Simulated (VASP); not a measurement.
# TiO2 (P4_2/mnm) in VASP: further runs, part 2 of 2

VASP 6.6.1. Earlier steps stand in the parts before.

**3. Single point, LDA**

Input file INCAR:

```
SYSTEM = TiO2
  PREC = Accurate
  ENCUT = 600
  EDIFF = 1E-6
  ISMEAR = 0
  SIGMA = 0.02
  LREAL = .FALSE.
  LASPH = .TRUE.
  NELM = 120
  ALGO = Normal
  ISIF = 2
  LWAVE = .FALSE.
  LCHARG = .FALSE.
  NBANDS = 33
  GGA_COMPAT = .FALSE.
```

Input file KPOINTS:

```
Automatic mesh
0
G
  6 6 10
  0 0 0
```

Input file POSCAR:

```
TiO2
1.0
    4.5541804824      0.0000000000      0.0000000000
    0.0000000000      4.5541804824      0.0000000000
    0.0000000000      0.0000000000      2.9107153518
Ti O
2 4
Direct
    0.0000000000      0.0000000000      0.0000000000
    0.5000000000      0.5000000000      0.5000000000
    0.6950000000      0.6950000000      0.0000000000
    0.3050000000      0.3050000000      0.0000000000
    0.8050000000      0.1950000000      0.5000000000
    0.1950000000      0.8050000000      0.5000000000
```

Potentials or basis: VASP PAW LDA potentials, release 64 (Ti_sv, O).

Started as:

```console
$ cat potpaw_LDA.64/Ti_sv/POTCAR potpaw_LDA.64/O/POTCAR > POTCAR
$ mpirun -np 1 vasp_std > vasp.out
```

OUTCAR:

```text
SYSTEM = TiO2
   PREC = Accurate
   ENCUT = 600
   EDIFF = 1E-6
   ISMEAR = 0
   LREAL = .FALSE.
   LASPH = .TRUE.
   NELM = 120
   ISIF = 2

 ion  position               nearest neighbor table
   1  0.000  0.000  0.000-   5 1.92   6 1.92   5 1.92   6 1.92   3 1.96   4 1.96
   2  0.500  0.500  0.500-   3 1.92   4 1.92   3 1.92   4 1.92   5 1.96   6 1.96
   3  0.695  0.695  0.000-   2 1.92   2 1.92   1 1.96
   4  0.305  0.305  0.000-   2 1.92   2 1.92   1 1.96
   5  0.805  0.195  0.500-   1 1.92   1 1.92   2 1.96
   6  0.195  0.805  0.500-   1 1.92   1 1.92   2 1.96

  LATTYP: Found a simple tetragonal cell.
 ALAT       =     4.5541804824
 C/A-ratio  =     0.6391304348

  Lattice vectors:

 A1 = (   4.5541804824,   0.0000000000,   0.0000000000)
 A2 = (   0.0000000000,   4.5541804824,   0.0000000000)
 A3 = (   0.0000000000,   0.0000000000,   2.9107153518)

Analysis of symmetry for initial positions (statically):
=====================================================================
 Subroutine PRICEL returns:
 Original cell was already a primitive cell.

 Routine SETGRP: Setting up the symmetry group for a
 simple tetragonal supercell.

 Subroutine GETGRP returns: Found 16 space group operations
 (whereof  8 operations were pure point group operations)
 out of a pool of 16 trial point group operations.

The static configuration has the point symmetry D_2h.
 The point group associated with its full space group is D_4h.

Analysis of symmetry for dynamics (positions and initial velocities):
=====================================================================
 Subroutine PRICEL returns:
 Original cell was already a primitive cell.

 Routine SETGRP: Setting up the symmetry group for a
 simple tetragonal supercell.

 Subroutine GETGRP returns: Found 16 space group operations
 (whereof  8 operations were pure point group operations)
 out of a pool of 16 trial point group operations.
[... 124 lines left out ...]
   EFERMI =   0.00;   METHOD = LEGACY
   ISMEAR =     0;   SIGMA  =   0.02  broadening in eV -4-tet -1-fermi 0-gaus
   EFERMI_NEDOS =   21; number of points for ismear=-14 and -15
   IALGO  =     38    algorithm
   IMIX   =      4    mixing-type and parameters
     AMIX     =   0.40;   BMIX     =  1.00
     AMIX_MAG =   1.60;   BMIX_MAG =  1.00
  volume/ion in A,a.u.               =      10.06        67.90
  Fermi-wavevector in a.u.,A,eV,Ry     =   1.516638  2.866030 31.295983  2.300190
  Thomas-Fermi vector in A             =   2.626001
   LORBIT       =      0    0 simple, 1 ext, 2 COOP (PROOUT), +10 PAW based schemes
   GGA     = CA    functional components
   LHFCALC =     F    Hartree Fock is set to
   AEXX    =    0.0000 exact exchange contribution
   IVDW    =     0    specifies the selected vdW correction
   LEPSILON=     F    determine dielectric tensor
   LRPA    =     F    only Hartree local field effects (RPA)
 non-spin polarized calculation
 Gauss-broadening in eV      SIGMA  =   0.02
  energy-cutoff  :      600.00
  volume of cell :       60.37
 maximum number of plane-waves:      2040
   NGX = 19   NGY = 19   NGZ = 11

 number of electron      48.0000014 magnetization

 Free energy of the ion-electron system (eV)
  ---------------------------------------------------
  ext. energy  EPLUGINS =         0.00000000
  ---------------------------------------------------
  free energy    TOTEN  =       -58.78332037 eV

  energy without entropy =      -58.78332037  energy(sigma->0) =      -58.78332037

 E-fermi :   5.1136     XC(G=0): -12.1664

 val. band max:        4.8760803927   @ k =   0.0000   0.0000   0.0000
 cond. band min:       6.7560722572   @ k =   0.0000   0.0000   0.0000
 fundamental gap:      1.8799918645
 Fermi energy:         5.1135629409

 k-point     1 :       0.0000    0.0000    0.0000
  band No.  band energies     occupation
      1     -51.1576      2.00000
      2     -51.1357      2.00000
      3     -27.9054      2.00000
      4     -27.9054      2.00000
      5     -27.7074      2.00000
      6     -27.7074      2.00000
[... 853 lines left out ...]
     32      10.5374      0.00000
     33      11.7202      0.00000

 [... further k-points ...]
[... 5 lines left out ...]
  --------------------------------------------------------------------------------------
  -------------------------------------------------------------------------------------
  Total        0.3206233      0.3206233      0.9578970      0.0000000      0.0000000      0.0000000
  in kB        8.5091365      8.5091365     25.4219690      0.0000000      0.0000000      0.0000000
  external PRESSURE =      14.1467473 kB  Pullay stress =       0.0000000 kB

 VOLUME and BASIS-vectors are now :
 -----------------------------------------------------------------------------
  energy-cutoff  :      600.00
  volume of cell :       60.37
      direct lattice vectors                 reciprocal lattice vectors
     4.554180482  0.000000000  0.000000000     0.219578474  0.000000000  0.000000000
     0.000000000  4.554180482  0.000000000     0.000000000  0.219578474  0.000000000
     0.000000000  0.000000000  2.910715352     0.000000000  0.000000000  0.343558156

 POSITION                                       TOTAL-FORCE (eV/Angst)
 -----------------------------------------------------------------------------------
      0.00000      0.00000      0.00000        -0.000000      0.000000      0.000000
      2.27709      2.27709      1.45536        -0.000000      0.000000      0.000000
      3.16516      3.16516      0.00000         0.135146      0.135146      0.000000
      1.38903      1.38903      0.00000        -0.135146     -0.135146     -0.000000
      3.66612      0.88807      1.45536        -0.135146      0.135146      0.000000
      0.88807      3.66612      1.45536         0.135146     -0.135146     -0.000000
 -----------------------------------------------------------------------------------
    total drift:                                0.000000      0.000000      0.000000

  FREE ENERGIE OF THE ION-ELECTRON SYSTEM (eV)
  ---------------------------------------------------
  free  energy   TOTEN  =       -58.7833203747 eV

  energy  without entropy=      -58.7833203747  energy(sigma->0) =      -58.78332037
```

OSZICAR:

```text
N       E                     dE             d eps       ncg     rms          rms(c)
DAV:   1     0.687887112629E+03    0.68789E+03   -0.26513E+04  3960   0.190E+03
DAV:   2     0.287552103267E+02   -0.65913E+03   -0.61146E+03  4229   0.546E+02
DAV:   3    -0.704050781685E+02   -0.99160E+02   -0.96478E+02  5434   0.198E+02
DAV:   4    -0.753205145736E+02   -0.49154E+01   -0.49042E+01  5722   0.420E+01
DAV:   5    -0.755008524056E+02   -0.18034E+00   -0.18031E+00  5356   0.672E+00    0.321E+01
DAV:   6    -0.592394858894E+02    0.16261E+02   -0.71328E+01  5158   0.890E+01    0.109E+01
DAV:   7    -0.590981735009E+02    0.14131E+00   -0.13091E+01  4924   0.328E+01    0.966E+00
DAV:   8    -0.588829624777E+02    0.21521E+00   -0.54053E-01  5022   0.673E+00    0.649E+00
DAV:   9    -0.588426586217E+02    0.40304E-01   -0.69302E-01  5235   0.946E+00    0.231E+00
DAV:  10    -0.587966090416E+02    0.46050E-01   -0.33592E-01  5055   0.622E+00    0.103E+00
DAV:  11    -0.587834119074E+02    0.13197E-01   -0.39852E-02  4941   0.136E+00    0.272E-01
DAV:  12    -0.587835961285E+02   -0.18422E-03   -0.40226E-03  4402   0.637E-01    0.145E-01
DAV:  13    -0.587833501371E+02    0.24599E-03   -0.56614E-04  5267   0.278E-01    0.450E-02
DAV:  14    -0.587833254983E+02    0.24639E-04   -0.13557E-04  5329   0.971E-02    0.200E-02
DAV:  15    -0.587833202558E+02    0.52425E-05   -0.23233E-05  6149   0.427E-02    0.483E-03
DAV:  16    -0.587833203747E+02   -0.11889E-06   -0.15723E-06  3045   0.101E-02
   1 F= -.58783320E+02 E0= -.58783320E+02  d E =-.183166E-65
```

Run time: 58 s. Hardware: 1 thread of Intel Xeon 6975P-C (Granite Rapids), shared host; peak memory 0.23 GiB.

What came out:

| Property | Result |
| --- | --- |
| Free energy | -58.7833 eV |
| Pressure | 1.4 GPa |
| Largest force | 0.191 eV/Å |
| Band gap on the k mesh | 1.88 eV |

Forces in eV/Å, atoms in the order of the input:
```
Ti   0.000  0.000  0.000
Ti   0.000  0.000  0.000
O    0.135  0.135  0.000
O   -0.135 -0.135  0.000
O   -0.135  0.135  0.000
O    0.135 -0.135  0.000
```

Levels at points of the mesh, in eV from the valence-band top:
| k point | band 21 | band 22 | band 23 | band 24 | band 25 | band 26 | band 27 | band 28 |
| --- | --- | --- | --- | --- | --- | --- | --- | --- |
| (0.00, 0.00, 0.00) | -0.66 | -0.45 | -0.45 | 0.00 | 1.88 | 2.19 | 2.49 | 2.58 |
| (0.50, 0.00, 0.00) | -1.63 | -1.63 | -0.77 | -0.77 | 2.61 | 2.61 | 3.14 | 3.14 |
| (0.50, 0.50, 0.00) | -1.27 | -1.27 | -1.06 | -1.06 | 1.93 | 1.93 | 2.61 | 2.61 |
| (0.00, 0.00, 0.50) | -2.52 | -2.52 | -1.46 | -1.46 | 3.06 | 3.06 | 3.34 | 3.34 |
| (0.50, 0.00, 0.50) | -2.14 | -2.14 | -1.08 | -1.08 | 1.90 | 1.90 | 3.37 | 3.37 |
| (0.50, 0.50, 0.50) | -1.34 | -1.34 | -0.67 | -0.67 | 2.64 | 2.64 | 3.31 | 3.31 |

A k mesh can miss the band edges.

**4. Single point, LDA**

Input file INCAR:

```
ALGO = Normal ; EDIFF = 1E-6
ENCUT = 600 ; GGA_COMPAT = False
ISIF = 2 ; ISMEAR = 0
LASPH = True ; LCHARG = False
LREAL = False ; LWAVE = False
NBANDS = 33 ; NELM = 120
PREC = Accurate ; SIGMA = 0.02
```

Input file KPOINTS:

```
k-points
0
Gamma
  6 6 10
```

Input file POSCAR:

```
TiO2
1.0
    4.5541804824      0.0000000000      0.0000000000
    0.0000000000      4.5541804824      0.0000000000
    0.0000000000      0.0000000000      2.9154374496
Ti O
2 4
Direct
    0.0000000000      0.0000000000      0.0000000000
    0.5000000000      0.5000000000      0.5000000000
    0.6959981513      0.6959981513      0.0000000000
    0.3040018487      0.3040018487      0.0000000000
    0.8040018487      0.1959981513      0.5000000000
    0.1959981513      0.8040018487      0.5000000000
```

Started as:

```console
$ cat potpaw_LDA.64/Ti_sv/POTCAR potpaw_LDA.64/O/POTCAR > POTCAR
$ mpirun -np 1 vasp_std > vasp.out
```

It took 58 s on 1 thread of Intel Xeon 6975P-C (Granite Rapids), shared host; peak memory 0.22 GiB.

It converged, with:

```yaml
Free_energy: -58.7876 eV
Pressure: 0.5 GPa
Largest_force: 0.034 eV/Å
Band_gap_on_the_k_mesh: 1.83 eV
```

Forces in eV/Å, atoms in the order of the input:
```
Ti   0.000  0.000  0.000
Ti   0.000  0.000  0.000
O    0.024  0.024  0.000
O   -0.024 -0.024  0.000
O   -0.024  0.024  0.000
O    0.024 -0.024  0.000
```

Stress tensor (GPa, compression positive):
```
0.22 0.00 0.00
0.00 0.22 0.00
0.00 0.00 1.11
```

Levels at points of the mesh, in eV from the valence-band top:
| k point | band 21 | band 22 | band 23 | band 24 | band 25 | band 26 | band 27 | band 28 |
| --- | --- | --- | --- | --- | --- | --- | --- | --- |
| (0.00, 0.00, 0.00) | -0.68 | -0.47 | -0.47 | 0.00 | 1.83 | 2.11 | 2.43 | 2.54 |
| (0.50, 0.00, 0.00) | -1.67 | -1.67 | -0.78 | -0.78 | 2.54 | 2.54 | 3.11 | 3.11 |
| (0.50, 0.50, 0.00) | -1.30 | -1.30 | -1.11 | -1.11 | 1.87 | 1.87 | 2.56 | 2.56 |
| (0.00, 0.00, 0.50) | -2.56 | -2.56 | -1.47 | -1.47 | 3.05 | 3.05 | 3.30 | 3.30 |
| (0.50, 0.00, 0.50) | -2.15 | -2.15 | -1.10 | -1.10 | 1.87 | 1.87 | 3.32 | 3.32 |
| (0.50, 0.50, 0.50) | -1.38 | -1.38 | -0.68 | -0.68 | 2.62 | 2.62 | 3.25 | 3.25 |

**5. Single point, LDA**

Input file INCAR:

```
SYSTEM = TiO2
  PREC = Accurate
  ENCUT = 600
  EDIFF = 1E-6
  ISMEAR = 0
  SIGMA = 0.02
  LREAL = .FALSE.
  LASPH = .TRUE.
  NELM = 120
  ALGO = Normal
  ISIF = 2
  LWAVE = .FALSE.
  LCHARG = .FALSE.
  GGA = CA
  NBANDS = 33
  GGA_COMPAT = .FALSE.
```

Input file KPOINTS:

```
regular mesh
0
G
  6 6 10
  0 0 0
```

POSCAR is that of step 4.

Started as:

```console
$ cat potpaw_LDA.64/Ti_sv/POTCAR potpaw_LDA.64/O/POTCAR > POTCAR
$ mpirun -np 1 vasp_std > vasp.out
```

Run time: 64 s. Hardware: 1 thread of Intel Xeon 6975P-C (Granite Rapids), shared host; peak memory 0.23 GiB.

Results (log left out):

```
Free energy            : -58.7876 eV
Pressure               : 0.5 GPa
Largest force          : 0.034 eV/Å
Band gap on the k mesh : 1.83 eV
```

Forces in eV/Å, atoms in the order of the input:
```
Ti   0.000  0.000  0.000
Ti   0.000  0.000  0.000
O    0.024  0.024  0.000
O   -0.024 -0.024  0.000
O   -0.024  0.024  0.000
O    0.024 -0.024  0.000
```

Stress tensor (GPa, compression positive):
```
0.22 0.00 0.00
0.00 0.22 0.00
0.00 0.00 1.11
```

Levels at points of the mesh, in eV from the valence-band top:
```tsv
k point	band 21	band 22	band 23	band 24	band 25	band 26	band 27	band 28
(0.00, 0.00, 0.00)	-0.68	-0.47	-0.47	0.00	1.83	2.11	2.43	2.54
(0.50, 0.00, 0.00)	-1.67	-1.67	-0.78	-0.78	2.54	2.54	3.11	3.11
(0.50, 0.50, 0.00)	-1.30	-1.30	-1.11	-1.11	1.87	1.87	2.56	2.56
(0.00, 0.00, 0.50)	-2.56	-2.56	-1.47	-1.47	3.05	3.05	3.30	3.30
(0.50, 0.00, 0.50)	-2.15	-2.15	-1.10	-1.10	1.87	1.87	3.32	3.32
(0.50, 0.50, 0.50)	-1.38	-1.38	-0.68	-0.68	2.62	2.62	3.25	3.25
```

**6. Summary**

| cell | k mesh | smearing | gap on the mesh (eV) | pressure (GPa) | largest force (eV/Å) |
| --- | --- | --- | --- | --- | --- |
| a = 4.554, b = 4.554, c = 2.911 Å, 6 atoms, atomic positions A | 4 × 4 × 6 | gaussian 0.1 eV | 1.88 | 1.4 | 0.19 |
| a = 4.554, b = 4.554, c = 2.911 Å, 6 atoms, atomic positions A | 6 × 6 × 10 | gaussian 0.02 eV | 1.88 | 1.4 | 0.19 |
| a = 4.554, b = 4.554, c = 2.915 Å, 6 atoms, atomic positions B | 6 × 6 × 10 | gaussian 0.02 eV | 1.83 | 0.5 | 0.03 |

Alike in all rows: task single point; level LDA; potentials or basis VASP PAW LDA potentials, release 64 (Ti_sv, O); no spin polarisation; cutoff (eV) 600.

Total energies depend on the potentials used, so only differences within one code and one set of settings carry meaning.
